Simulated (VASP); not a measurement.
# Ga3AsP2 (P3m1) in VASP: further runs, part 2 of 2

VASP 6.6.1. Earlier steps stand in the parts before.

## Step 4: Single point, PBE

This run uses another cell than the first one, of 21.78 Å³/atom.

INCAR

```
SYSTEM = Ga3AsP2
PREC = Accurate
ENCUT = 520
EDIFF = 1E-7
ISMEAR = -1
SIGMA = 0.02
LREAL = .False.
LASPH = .True.
NELM = 80
ALGO = Normal
ISIF = 2
LWAVE = .False.
LCHARG = .False.
GGA = PE
NBANDS = 36
```

KPOINTS

```
Automatic mesh
0
Gamma
  12 12 4
  0 0 0
```

POSCAR

```
Ga3AsP2
1.0
    3.9483700364      0.0000000000      0.0000000000
   -1.9741850182      3.4193887550      0.0000000000
    0.0000000000      0.0000000000      9.6772365314
P As Ga
2 1 3
Direct
    0.0000000000      0.0000000000      0.0032449225
    0.3333333333      0.6666666667      0.3302120984
    0.6666666667      0.3333333333      0.6662843715
    0.3333333333      0.6666666667      0.0833001756
    0.6666666667      0.3333333333      0.4099506431
    0.0000000000      0.0000000000      0.7570077889
```

Potentials or basis: VASP PAW PBE potentials, release 64 (P, As, Ga_d).

Run with:

```bash
> cat potpaw_PBE.64/P/POTCAR potpaw_PBE.64/As/POTCAR potpaw_PBE.64/Ga_d/POTCAR > POTCAR
> mpirun -np 1 vasp_std > vasp.out
```

OUTCAR:

```text
SYSTEM = Ga3AsP2
   PREC = Accurate
   ENCUT = 520
   EDIFF = 1E-7
   ISMEAR = -1
   LREAL = .False.
   LASPH = .True.
   NELM = 80
   ISIF = 2
   GGA = PE

 ion  position               nearest neighbor table
   1  0.000  0.000  0.003-   6 2.38   4 2.41   4 2.41   4 2.41
   2  0.333  0.667  0.330-   4 2.39   5 2.41   5 2.41   5 2.41
   3  0.667  0.333  0.666-   6 2.44   6 2.44   6 2.44   5 2.48
   4  0.333  0.667  0.083-   2 2.39   1 2.41   1 2.41   1 2.41
   5  0.667  0.333  0.410-   2 2.41   2 2.41   2 2.41   3 2.48
   6  0.000  0.000  0.757-   1 2.38   3 2.44   3 2.44   3 2.44

  LATTYP: Found a hexagonal cell.
 ALAT       =     3.9483700364
 C/A-ratio  =     2.4509446790

  Lattice vectors:

 A1 = (   3.9483700364,   0.0000000000,   0.0000000000)
 A2 = (  -1.9741850182,   3.4193887550,   0.0000000000)
 A3 = (   0.0000000000,   0.0000000000,   9.6772365314)

Analysis of symmetry for initial positions (statically):
=====================================================================
 Subroutine PRICEL returns:
 Original cell was already a primitive cell.

 Routine SETGRP: Setting up the symmetry group for a
 hexagonal supercell.

 Subroutine GETGRP returns: Found  6 space group operations
 (whereof  6 operations were pure point group operations)
 out of a pool of 24 trial point group operations.

The static configuration has the point symmetry C_3v.

Analysis of symmetry for dynamics (positions and initial velocities):
=====================================================================
 Subroutine PRICEL returns:
 Original cell was already a primitive cell.

 Routine SETGRP: Setting up the symmetry group for a
 hexagonal supercell.

 Subroutine GETGRP returns: Found  6 space group operations
 (whereof  6 operations were pure point group operations)
 out of a pool of 24 trial point group operations.

The dynamic configuration has the point symmetry C_3v.

[... 126 lines left out ...]
     AMIX_MAG =   1.60;   BMIX_MAG =  1.00
  volume/ion in A,a.u.               =      21.78       146.95
  Fermi-wavevector in a.u.,A,eV,Ry     =   1.219458  2.304442 20.232923  1.487078
  Thomas-Fermi vector in A             =   2.354709
   LORBIT       =      0    0 simple, 1 ext, 2 COOP (PROOUT), +10 PAW based schemes
   GGA     = PE    functional components
   LHFCALC =     F    Hartree Fock is set to
   AEXX    =    0.0000 exact exchange contribution
   IVDW    =     0    specifies the selected vdW correction
   LEPSILON=     F    determine dielectric tensor
   LRPA    =     F    only Hartree local field effects (RPA)
 non-spin polarized calculation
  energy-cutoff  :      520.00
  volume of cell :      130.65
 maximum number of plane-waves:      3552
 NGX is ok and might be reduce to    30
   NGX = 15   NGY = 15   NGZ = 35

 number of electron      54.0000027 magnetization

 Free energy of the ion-electron system (eV)
  ---------------------------------------------------
  ext. energy  EPLUGINS =         0.00000000
  ---------------------------------------------------
  free energy    TOTEN  =       -26.47277916 eV

  energy without entropy =      -26.47277916  energy(sigma->0) =      -26.47277916

 E-fermi :   4.6194     XC(G=0):  -9.5891

 val. band max:        4.1779136177   @ k =   0.0000   0.0000   0.0000
 cond. band min:       5.1190326730   @ k =   0.0000   0.0000   0.0000
 fundamental gap:      0.9411190553
 Fermi energy:         4.6193736593

 k-point     1 :       0.0000    0.0000    0.0000
  band No.  band energies     occupation
      1     -10.6458      2.00000
      2     -10.6081      2.00000
      3     -10.5890      2.00000
      4     -10.5890      2.00000
      5     -10.5634      2.00000
      6     -10.5634      2.00000
[... 925 lines left out ...]
     35       9.0319      0.00000
     36       9.4386      0.00000

 [... further k-points ...]

------------------------ aborting loop because EDIFF is reached ----------------------------------------

  FORCE on cell =-STRESS in cart. coord.  units (eV):
  Direction    XX          YY          ZZ          XY          YZ          ZX
  --------------------------------------------------------------------------------------
  -------------------------------------------------------------------------------------
  Total        0.0496522      0.0496522      0.0525784      0.0000000      0.0000000      0.0000000
  in kB        0.6088800      0.6088800      0.6447638      0.0000000      0.0000000      0.0000000
  external PRESSURE =       0.6208412 kB  Pullay stress =       0.0000000 kB

 VOLUME and BASIS-vectors are now :
 -----------------------------------------------------------------------------
  energy-cutoff  :      520.00
  volume of cell :      130.65
      direct lattice vectors                 reciprocal lattice vectors
     3.948370036  0.000000000  0.000000000     0.253269068  0.146224965  0.000000000
    -1.974185018  3.419388755  0.000000000     0.000000000  0.292449929  0.000000000
     0.000000000  0.000000000  9.677236531     0.000000000  0.000000000  0.103335286

 POSITION                                       TOTAL-FORCE (eV/Angst)
 -----------------------------------------------------------------------------------
      0.00000      0.00000      0.03140        -0.000000     -0.000000      0.000085
     -0.00000      2.27959      3.19554        -0.000000     -0.000000     -0.002118
      1.97419      1.13980      6.44779        -0.000000      0.000000     -0.001462
     -0.00000      2.27959      0.80612         0.000000      0.000000      0.000765
      1.97419      1.13980      3.96719        -0.000000      0.000000     -0.012598
      0.00000      0.00000      7.32574         0.000000     -0.000000      0.015329
 -----------------------------------------------------------------------------------
    total drift:                               -0.000005      0.000002     -0.000413

  FREE ENERGIE OF THE ION-ELECTRON SYSTEM (eV)
  ---------------------------------------------------
  free  energy   TOTEN  =       -26.4727791584 eV

  energy  without entropy=      -26.4727791584  energy(sigma->0) =      -26.47277916
```

stdout:

```text
POSCAR found type information on POSCAR P AsGa
 POSCAR found :  3 types and       6 ions
 scaLAPACK will be used
 LDA part: xc-table for (Slater+PW92), standard interpolation
 POSCAR, INCAR and KPOINTS ok, starting setup
 FFT: planning ... GRIDC
 FFT: planning ... GRID_SOFT
 FFT: planning ... GRID
 WAVECAR not read
 entering main loop
```

Wall time 2.7 min (1 thread of Intel Xeon 6975P-C (Granite Rapids), shared host); peak memory 0.42 GiB.

What came out:

| Quantity | Value |
| --- | --- |
| Free energy | -26.4728 eV |
| Pressure | 0.1 GPa |
| Largest force | 0.015 eV/Å |
| Band gap on the k mesh | 0.94 eV |

Forces on the atoms (eV/Å):
```
P    0.000  0.000  0.000
P    0.000  0.000 -0.002
As   0.000  0.000 -0.001
Ga   0.000  0.000  0.001
Ga   0.000  0.000 -0.013
Ga   0.000  0.000  0.015
```

Levels at points of the mesh, in eV from the valence-band top:
| k point | band 23 | band 24 | band 25 | band 26 | band 27 | band 28 | band 29 | band 30 | band 31 | band 32 |
| --- | --- | --- | --- | --- | --- | --- | --- | --- | --- | --- |
| (0.00, 0.00, 0.00) | -0.90 | -0.90 | -0.15 | 0.00 | 0.00 | 0.94 | 1.26 | 1.60 | 3.67 | 3.67 |
| (0.50, 0.00, 0.00) | -2.73 | -2.69 | -2.52 | -1.83 | -1.48 | 1.51 | 1.63 | 2.29 | 2.55 | 4.39 |
| (0.00, 0.00, 0.50) | -1.29 | -0.69 | -0.69 | -0.17 | -0.17 | 1.16 | 1.71 | 2.06 | 4.08 | 4.08 |
| (0.50, 0.00, 0.50) | -3.25 | -2.57 | -2.27 | -1.21 | -1.15 | 1.19 | 1.73 | 2.05 | 3.30 | 3.33 |

A k mesh can miss the band edges.

## Step 5: Overview

```tsv
level	cell	k mesh	gap on the mesh (eV)	pressure (GPa)	largest force (eV/Å)
r2SCAN	a = 3.906, b = 3.906, c = 9.562 Å, angles 90.0, 90.0, 120.0°, 6 atoms	6 × 6 × 4	1.62	0.0	0.02
PBE	a = 3.906, b = 3.906, c = 9.562 Å, angles 90.0, 90.0, 120.0°, 6 atoms	12 × 12 × 4	1.22	2.6	0.08
PBE	a = 3.948, b = 3.948, c = 9.677 Å, angles 90.0, 90.0, 120.0°, 6 atoms	12 × 12 × 4	0.94	0.1	0.02
```

Alike in all rows: task single point; potentials or basis VASP PAW PBE potentials, release 64 (P, As, Ga_d); no spin polarisation; cutoff (eV) 520; smearing fermi-dirac 0.02 eV.

Caveats: the PAW data sets were made with another functional, which shifts forces and pressure a little (at least some runs).

Absolute energies hang on the potentials; compare differences alone.
